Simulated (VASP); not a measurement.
# Li3MoN2 (P-4m2) in VASP: single point with PBE

Aim: the single point of Li3MoN2 with PBE.

All numbers are computed with VASP 6.6.1; they aren't measurements. Logs are shortened: lines on timing, memory, paths and dates and some standing lists are left out, and cuts for length are marked.

### 1 The cell of the first run

It takes space group P-4m2 (No. 115, tetragonal). Conventional cell: a = 3.461 Å, b = 3.461 Å, c = 5.006 Å, α = 90.00°, β = 90.00°, γ = 90.00°. Li (site symmetry -4m2) has 4 N at 2.06 Å and 4 Mo at 2.45 Å and 2 Li at 2.50 Å within 2.7 Å. Li (site symmetry -4m2) has 4 N at 2.22 Å and 6 Li at 2.45 to 2.50 Å within 2.9 Å. Within 2.9 Å of Li (site symmetry -4m2) lie 4 N at 2.22 Å and 4 Li at 2.45 Å and 2 Mo at 2.50 Å. Mo (site symmetry -4m2) has 4 N at 2.06 Å and 6 Li at 2.45 to 2.50 Å within 2.7 Å. N (site symmetry 2mm) has 6 Li at 2.06 to 2.22 Å and 2 Mo at 2.06 Å within 2.7 Å.

### 2 Single point, PBE, collinear spin

The input, INCAR:

```
PREC = Accurate ; ENCUT = 750
EDIFF = 1E-6 ; ISMEAR = 0
SIGMA = 0.15 ; LREAL = False
LASPH = True ; NELM = 200
ALGO = Normal ; ISIF = 2
LWAVE = False ; LCHARG = False
ISPIN = 2 ; MAGMOM = 0 0 0 1 0 0
LORBIT = 11 ; LMAXMIX = 4
GGA = PE ; NBANDS = 30
GGA_COMPAT = False
```

The input, KPOINTS:

```
regular mesh
0
Gamma
  3 3 3
```

The input, POSCAR:

```
Li3MoN2
1.0
    3.4606237629      0.0000000000      0.0000000000
    0.0000000000      3.4606237629      0.0000000000
    0.0000000000      0.0000000000      5.0063224626
Li Mo N
3 1 2
Direct
    0.5000000000      0.5000000000      0.0000000000
    0.5000000000      0.5000000000      0.5000000000
    0.0000000000      0.0000000000      0.5000000000
    0.0000000000      0.0000000000      0.0000000000
    0.5000000000      0.0000000000      0.7767178050
    0.0000000000      0.5000000000      0.2232821950
```

Potentials or basis: VASP PAW PBE potentials, release 64 (Li_sv, Mo_sv, N).

Run with:

```console
> cat potpaw_PBE.64/Li_sv/POTCAR potpaw_PBE.64/Mo_sv/POTCAR potpaw_PBE.64/N/POTCAR > POTCAR
> mpirun -np 1 vasp_std > vasp.out
```

OUTCAR:

```text
PREC = Accurate
   ENCUT = 750
   EDIFF = 1E-6
   ISMEAR = 0
   LREAL = False
   LASPH = True
   NELM = 200
   ISIF = 2
   ISPIN = 2
   LORBIT = 11
   GGA = PE

 ion  position               nearest neighbor table
   1  0.500  0.500  0.000-   5 2.06   6 2.06   5 2.06   6 2.06   4 2.45   4 2.45   4 2.45   4 2.45
                             2 2.50   2 2.50
   2  0.500  0.500  0.500-   3 2.45   3 2.45   3 2.45   3 2.45   1 2.50   1 2.50
   3  0.000  0.000  0.500-   2 2.45   2 2.45   2 2.45   2 2.45   4 2.50   4 2.50
   4  0.000  0.000  0.000-   5 2.06   6 2.06   6 2.06   5 2.06   1 2.45   1 2.45   1 2.45   1 2.45
                             3 2.50   3 2.50
   5  0.500  0.000  0.777-   1 2.06   4 2.06   1 2.06   4 2.06
   6  0.000  0.500  0.223-   1 2.06   4 2.06   4 2.06   1 2.06

  LATTYP: Found a simple tetragonal cell.
 ALAT       =     3.4606237629
 C/A-ratio  =     1.4466532064

  Lattice vectors:

 A1 = (   3.4606237629,   0.0000000000,   0.0000000000)
 A2 = (   0.0000000000,   3.4606237629,   0.0000000000)
 A3 = (   0.0000000000,   0.0000000000,   5.0063224626)

Analysis of symmetry for initial positions (statically):
=====================================================================
 Subroutine PRICEL returns:
 Original cell was already a primitive cell.

 Routine SETGRP: Setting up the symmetry group for a
 simple tetragonal supercell.

 Subroutine GETGRP returns: Found  8 space group operations
 (whereof  8 operations were pure point group operations)
 out of a pool of 16 trial point group operations.

The static configuration has the point symmetry D_2d.

Analysis of symmetry for dynamics (positions and initial velocities):
=====================================================================
 Subroutine PRICEL returns:
 Original cell was already a primitive cell.

 Routine SETGRP: Setting up the symmetry group for a
 simple tetragonal supercell.

 Subroutine GETGRP returns: Found  8 space group operations
 (whereof  8 operations were pure point group operations)
 out of a pool of 16 trial point group operations.

The dynamic configuration has the point symmetry D_2d.

Analysis of structural, dynamic, and magnetic symmetry:
=====================================================================
 Subroutine PRICEL returns:
 Original cell was already a primitive cell.

 Routine SETGRP: Setting up the symmetry group for a
 simple tetragonal supercell.

 Subroutine GETGRP returns: Found  8 space group operations
 (whereof  8 operations were pure point group operations)
 out of a pool of 16 trial point group operations.

The overall configuration has the point symmetry D_2d.

 Subroutine INISYM returns: Found  8 space group operations
 (whereof  8 operations are pure point group operations),
 and found     1 'primitive' translations

----------------------------------------------------------------------------------------

                                     Primitive cell

  volume of cell :      59.9553

  direct lattice vectors                    reciprocal lattice vectors
     3.460623763  0.000000000  0.000000000     0.288965247  0.000000000  0.000000000
     0.000000000  3.460623763  0.000000000     0.000000000  0.288965247  0.000000000
     0.000000000  0.000000000  5.006322463     0.000000000  0.000000000  0.199747421

  length of vectors
     3.460623763  3.460623763  5.006322463     0.288965247  0.288965247  0.199747421

  position of ions in fractional coordinates (direct lattice)
     0.500000000  0.500000000  0.000000000
     0.500000000  0.500000000  0.500000000
     0.000000000  0.000000000  0.500000000
     0.000000000  0.000000000  0.000000000
     0.500000000  0.000000000  0.776717805
     0.000000000  0.500000000  0.223282195

  ion indices of the primitive-cell ions
   primitive index   ion index
                 1           1
                 2           2
                 3           3
                 4           4
                 5           5
                 6           6

[... 31 lines left out ...]
  0.000000  0.000000  0.333333      2.000000
  0.333333  0.000000  0.333333      8.000000
  0.333333  0.333333  0.333333      8.000000
   k-points           NKPTS =      6   k-points in BZ     NKDIM =      6   number of bands    NBANDS=     30
   number of dos      NEDOS =    301   number of ions     NIONS =      6
   total plane-waves  NPLWV =  49152
   dimension x,y,z NGX =    32 NGY =   32 NGZ =   48
   dimension x,y,z NGXF=    64 NGYF=   64 NGZF=   96
   ions per type =               3   1   2
   NGX,Y,Z   is equivalent  to a cutoff of  15.37, 15.37, 15.94 a.u.
   NGXF,Y,Z  is equivalent  to a cutoff of  30.75, 30.75, 31.88 a.u.
 SYSTEM =  unknown system
   PREC   = accura    normal or accurate (medium, high low for compatibility)
   ISTART =      0    job   : 0-new  1-cont  2-samecut
   ICHARG =      2    charge: 1-file 2-atom 10-const
   ISPIN  =      2    spin polarized calculation?
   LNONCOLLINEAR =      F non collinear calculations
   LSORBIT =      F    spin-orbit coupling
   LASPH  =      T    aspherical Exc in radial PAW
   ENCUT  =  750.0 eV  55.12 Ry    7.42 a.u.   7.73  7.73 11.18*2*pi/ulx,y,z
   NELM   =    200;   NELMIN=  2; NELMDL= -5     # of ELM steps
   EDIFF  = 0.1E-05   stopping-criterion for ELM
   LREAL  =      F    real-space projection
   EDIFFG = 0.1E-04   stopping-criterion for IOM
   NSW    =      0    number of steps for IOM
   IBRION =     -1    ionic relax: 0-MD 1-quasi-New 2-CG
   NFREE  =      0    steps in history (QN), initial steepest desc. (CG)
   ISIF   =      2    stress and relaxation
   ISYM   =      2    0-nonsym 1-usesym 2-fastsym
   POTIM  = 0.5000    time-step for ionic-motion
   TEBEG  =    0.0;   TEEND  =   0.0 temperature during run
   PSTRESS=    0.0 pullay stress
   NELECT =      33.0000    total number of electrons
   NUPDOWN=      -1.0000    fix difference up-down
   EMIN   =  10.00;   EMAX   =-10.00  energy-range for DOS
   EFERMI =   0.00;   METHOD = LEGACY
   ISMEAR =     0;   SIGMA  =   0.15  broadening in eV -4-tet -1-fermi 0-gaus
   EFERMI_NEDOS =   21; number of points for ismear=-14 and -15
   IALGO  =     38    algorithm
   IMIX   =      4    mixing-type and parameters
     AMIX     =   0.40;   BMIX     =  1.00
     AMIX_MAG =   1.60;   BMIX_MAG =  1.00
  volume/ion in A,a.u.               =       9.99        67.43
  Fermi-wavevector in a.u.,A,eV,Ry     =   1.341643  2.535338 24.490565  1.800006
  Thomas-Fermi vector in A             =   2.469860
   LORBIT       =     11    0 simple, 1 ext, 2 COOP (PROOUT), +10 PAW based schemes
   GGA     = PE    functional components
   LHFCALC =     F    Hartree Fock is set to
   AEXX    =    0.0000 exact exchange contribution
   IVDW    =     0    specifies the selected vdW correction
   LEPSILON=     F    determine dielectric tensor
   LRPA    =     F    only Hartree local field effects (RPA)
 spin polarized calculation
 Gauss-broadening in eV      SIGMA  =   0.15
  energy-cutoff  :      750.00
  volume of cell :       59.96
 maximum number of plane-waves:      2807
 NGX is ok and might be reduce to    32
   NGX = 15   NGY = 15   NGZ = 23

 number of electron      33.0000003 magnetization      -0.0094231

 number of electron      33.0000003 magnetization       0.0000001

 Free energy of the ion-electron system (eV)
  ---------------------------------------------------
  ext. energy  EPLUGINS =         0.00000000
  ---------------------------------------------------
  free energy    TOTEN  =       -35.30070602 eV

  energy without entropy =      -35.29146827  energy(sigma->0) =      -35.29608714

 E-fermi :   6.8136     XC(G=0): -10.7285

 val. band max:        6.7482339293   @ k =   0.0000   0.0000   0.3333
 cond. band min:       7.0552571205   @ k =   0.3333   0.0000   0.3333
 fundamental gap:      0.3070231912
 Fermi energy:         6.8135836039

 spin component 1

 k-point     1 :       0.0000    0.0000    0.0000
  band No.  band energies     occupation
      1     -54.7395      1.00000
      2     -39.7855      1.00000
      3     -39.4913      1.00000
      4     -39.2444      1.00000
      5     -28.9782      1.00000
      6     -28.9782      1.00000
[... 175 lines left out ...]
     27      17.0290      0.00000
     28      18.3533      0.00000
 Fermi energy:         6.8135836039

 spin component 2

 k-point     1 :       0.0000    0.0000    0.0000
  band No.  band energies     occupation
      1     -54.7395      1.00000
      2     -39.7855      1.00000
      3     -39.4912      1.00000
      4     -39.2444      1.00000
      5     -28.9783      1.00000
      6     -28.9783      1.00000
[... 175 lines left out ...]
     27      17.0290      0.00000
     28      18.3533      0.00000
 [bands above 28 left out]

------------------------ aborting loop because EDIFF is reached ----------------------------------------

  FORCE on cell =-STRESS in cart. coord.  units (eV):
  Direction    XX          YY          ZZ          XY          YZ          ZX
  --------------------------------------------------------------------------------------
  -------------------------------------------------------------------------------------
  Total       -0.0552830     -0.0552830     -0.1498223      0.0000000     -0.0000000      0.0000000
  in kB       -1.4773194     -1.4773194     -4.0036801      0.0000000     -0.0000000      0.0000000
  external PRESSURE =      -2.3194396 kB  Pullay stress =       0.0000000 kB

 VOLUME and BASIS-vectors are now :
 -----------------------------------------------------------------------------
  energy-cutoff  :      750.00
  volume of cell :       59.96
      direct lattice vectors                 reciprocal lattice vectors
     3.460623763  0.000000000  0.000000000     0.288965247  0.000000000  0.000000000
     0.000000000  3.460623763  0.000000000     0.000000000  0.288965247  0.000000000
     0.000000000  0.000000000  5.006322463     0.000000000  0.000000000  0.199747421

 POSITION                                       TOTAL-FORCE (eV/Angst)
 -----------------------------------------------------------------------------------
      1.73031      1.73031      0.00000         0.000000     -0.000000      0.000000
      1.73031      1.73031      2.50316         0.000000     -0.000000      0.000000
      0.00000      0.00000      2.50316         0.000000      0.000000      0.000000
      0.00000      0.00000      0.00000         0.000000      0.000000      0.000000
      1.73031      0.00000      3.88850         0.000000      0.000000     -0.026242
      0.00000      1.73031      1.11782         0.000000      0.000000      0.026242
 -----------------------------------------------------------------------------------
    total drift:                                0.000000      0.000000      0.000000

  FREE ENERGIE OF THE ION-ELECTRON SYSTEM (eV)
  ---------------------------------------------------
  free  energy   TOTEN  =       -35.3007060160 eV

  energy  without entropy=      -35.2914682688  energy(sigma->0) =      -35.29608714

 total charge

# of ion       s       p       d       tot
------------------------------------------
    1        2.049   0.127   0.000   2.176
    2        2.023   0.061   0.000   2.083
    3        2.032   0.087   0.000   2.118
    4        2.322   6.204   4.087  12.613
    5        1.241   2.377   0.000   3.618
    6        1.241   2.377   0.000   3.618
--------------------------------------------------
tot         10.907  11.234   4.087  26.227

 magnetization (x)

# of ion       s       p       d       tot
------------------------------------------
    1        0.000   0.000   0.000   0.000
    2       -0.000   0.000   0.000  -0.000
    3       -0.000   0.000   0.000   0.000
    4       -0.000  -0.000  -0.000  -0.000
    5       -0.000   0.000   0.000   0.000
    6       -0.000   0.000   0.000   0.000
--------------------------------------------------
tot         -0.000   0.000  -0.000  -0.000
```

Wall time 33 s (1 thread of Intel Xeon 8481C, shared host); peak memory 0.26 GiB.

What came out:

| Item | Value |
| --- | --- |
| Free energy | -35.3007 eV |
| Pressure | -0.2 GPa |
| Largest force | 0.026 eV/Å |
| Net moment | 0.00 μB per cell |
| Valence electrons inside the program's atomic spheres | Li 2.18, 2.08, 2.12; Mo 12.61; N 3.62 |

Forces in eV/Å, atoms in the order of the input:
```
Li   0.000  0.000  0.000
Li   0.000  0.000  0.000
Li   0.000  0.000  0.000
Mo   0.000  0.000  0.000
N    0.000  0.000 -0.026
N    0.000  0.000  0.026
```

Levels at points of the mesh, in eV from the Fermi level:
Spin up:
| k point | band 13 | band 14 | band 15 | band 16 | band 17 | band 18 | band 19 | band 20 |
| --- | --- | --- | --- | --- | --- | --- | --- | --- |
| (0.00, 0.00, 0.00) | -5.21 | -3.56 | -3.56 | -0.56 | 0.74 | 0.80 | 0.96 | 3.65 |
Spin down:
| k point | band 13 | band 14 | band 15 | band 16 | band 17 | band 18 | band 19 | band 20 |
| --- | --- | --- | --- | --- | --- | --- | --- | --- |
| (0.00, 0.00, 0.00) | -5.21 | -3.56 | -3.56 | -0.56 | 0.74 | 0.80 | 0.96 | 3.65 |

Caveat: the k points lie up to 0.61 Å⁻¹ apart.
